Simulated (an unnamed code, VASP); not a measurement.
MgZn2TeS2: VASP beside the unnamed code

```
Mg Zn Te S
1.0
     3.78920    0.00000    0.00000
     0.00000    3.78920    0.00000
     0.00000    0.00000   10.47085
Mg Zn Te S
1 2 1 2
Direct
  0.00000 0.00000 0.00000
  0.50000 0.00000 0.59358
  0.00000 0.50000 0.40642
  0.50000 0.50000 0.00000
  0.50000 0.00000 0.37063
  0.00000 0.50000 0.62937
```

Change from the starting cell: species swapped into the Nd2FeSi2Ru type (P-4m2, No. 115).

Alike in both runs: functional PBE; k mesh 4 × 4 × 4; occupations gaussian, width 0.1 eV; no spin polarisation.

The unnamed code relaxed the structure, and its values are those at the end. VASP's run is a single point on that final structure, the one shown.

```csv
,VASP,unnamed code
version,VASP 6.6.1,unnamed code
potentials or method,"VASP PAW PBE potentials, release 64 (Mg, Zn, Te, S)","scalar-relativistic, plane waves, PAW"
plane-wave cutoff (eV),520,420
valence electrons in the cell,44,62
```

```csv
,VASP,unnamed code,unnamed code less VASP
gap on the k mesh at the Fermi level (eV),0.13,0.14,+0.006
least direct gap on the mesh (eV),0.42,0.42,0.000
pressure (GPa),0.2,0.1,-0.04
rms of the force components (eV/Å),0.015,0.010,-0.0052
```

VASP's potentials hold 44 valence electrons a cell and the unnamed code's 62, so a difference there can come from the potentials and not from the codes.

Neither program's run includes spin-orbit coupling.

Run times:

|  | VASP | unnamed code |
| --- | --- | --- |
| wall time | not given | 223 s |
| run on | 1 core | 1 thread |
| processor | Intel Xeon 6975P-C (Granite Rapids) | Arm Neoverse V2 |
| launch command | `mpirun -np 1 vasp_std > vasp.out` | `dft run input.yaml --threads 1 --pin off --max-ram 2560MiB --backend cpu --events-out ev --progress --plain --runs-dir out` |

Each time is that of a single run on a host shared with other jobs, which can slow it. The unnamed code's time covers its whole relaxation, of 24 steps. The unnamed code was a development build. These times show the scale of the cost.
